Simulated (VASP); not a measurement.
Input of a VASP 6.6.1 run:

File POSCAR:

```
PtSe2
1.0
    3.7068661351      0.0000000000      0.0000000000
   -1.8534330675      3.2102402414      0.0000000000
    0.0000000000      0.0000000000     31.1216233429
Se Pt
2 1
Direct
    0.6666666667      0.3333333333      0.4574342816
    0.3333333333      0.6666666667      0.5425657184
    0.0000000000      0.0000000000      0.5000000000
```

The input INCAR.step1:

```
ALGO = Normal ; DIPOL = 0.5 0.5 0.500
EDIFF = 1E-5 ; ENCUT = 440
GGA = PE ; GGA_COMPAT = F
IDIPOL = 3 ; ISMEAR = 0
ISPIN = 2 ; LASPH = T
LCHARG = F ; LDIPOL = T
LMAXMIX = 4 ; LREAL = F
LWAVE = T ; MAGMOM = -0.5 4 1
NBANDS = 22 ; NELM = 200
NELMDL = -8 ; PREC = Accurate
SIGMA = 0.02
```

Contents of INCAR.step2:

```
ALGO = Normal ; DIPOL = 0.5 0.5 0.500
EDIFF = 1E-6 ; ENCUT = 440
GGA_COMPAT = F ; IDIPOL = 3
ISIF = 2 ; ISMEAR = 0
ISPIN = 2 ; ISTART = 1
LASPH = T ; LCHARG = F
LDIPOL = T ; LMAXMIX = 4
LMIXTAU = T ; LORBIT = 11
LREAL = F ; LWAVE = F
MAGMOM = -0.5 4 1 ; METAGGA = R2SCAN
NBANDS = 22 ; NELM = 200
PREC = Accurate ; SIGMA = 0.02
```

Contents of KPOINTS:

```
k-points
0
Gamma
  15 15 1
```

Potentials or basis: VASP PAW PBE potentials, release 64 (Se, Pt).

The run is started by

```bash
$ cat potpaw_PBE.64/Se/POTCAR potpaw_PBE.64/Pt/POTCAR > POTCAR
$ cp INCAR.step1 INCAR
$ mpirun -np 1 vasp_std > vasp.out
$ cp INCAR.step2 INCAR
$ mpirun -np 1 vasp_std > vasp.out
```

(1) What does it give for the largest force?

(2) Predict the band gap on the k mesh.

## Answers

(1) 0.097 eV/Å.

(2) 1.63 eV (least direct gap 1.80 eV).

Caveat: the PAW data sets were made with another functional, which shifts forces and pressure a little; spin-orbit coupling is left out, which moves the levels of the heavy elements.

The r2SCAN single point behind this (3 atoms in its input) took 27 min (wall time) on one MPI rank of AMD EPYC 9R45 (Zen 5). The host was shared with other jobs.
